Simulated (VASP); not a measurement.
Set up this calculation in VASP 6.6.1, as the native input.

```
Task                   : single point
Functional             : PBE
Potentials or basis    : VASP PAW PBE potentials, release 64 (Fe, Cu)
Cutoff                 : 520 eV
k mesh                 : 12 × 12 × 7
Occupations            : fermi-dirac, width 0.03 eV
Spin                   : no spin polarisation
Dipole correction      : no
Further INCAR settings : ALGO = Normal; EDIFF = 1e-06; NBANDS = 16
```

The structure of FeCu lies in POSCAR:

```
FeCu
1.0
    1.4382720000     -1.9879340000      0.0000000000
    1.4382720000      1.9879340000      0.0000000000
    0.0000000000      0.0000000000      4.1381350000
Fe Cu
1 1
Direct
    0.0000000000      0.0000000000      0.0000000000
    0.5000000000      0.5000000000      0.5000000000
```

One way to write it, as run:

INCAR

```
ALGO = Normal
EDIFF = 1E-6
ENCUT = 520
GGA = PE
ISIF = 2
ISMEAR = -1
LASPH = T
LCHARG = F
LREAL = F
LWAVE = F
NBANDS = 16
NELM = 80
PREC = Accurate
SIGMA = 0.03
```

KPOINTS

```
k-points
0
Gamma
  12 12 7
```

Potentials or basis: VASP PAW PBE potentials, release 64 (Fe, Cu).

Launch:

```sh
$ cat potpaw_PBE.64/Fe/POTCAR potpaw_PBE.64/Cu/POTCAR > POTCAR
$ mpirun -np 1 vasp_std > vasp.out
```

It gave:

```
Pressure               : -9.2 GPa
Band gap on the k mesh : zero (an odd number of electrons rules out a gap without spin polarisation)
```

Caveat: the cell stands under tension; the run has no spin polarisation.

Wall time 36 s on 1 thread of AMD EPYC 9R45 96-Core Processor (Zen 5), with other jobs on the host, peak memory 0.16 GiB.
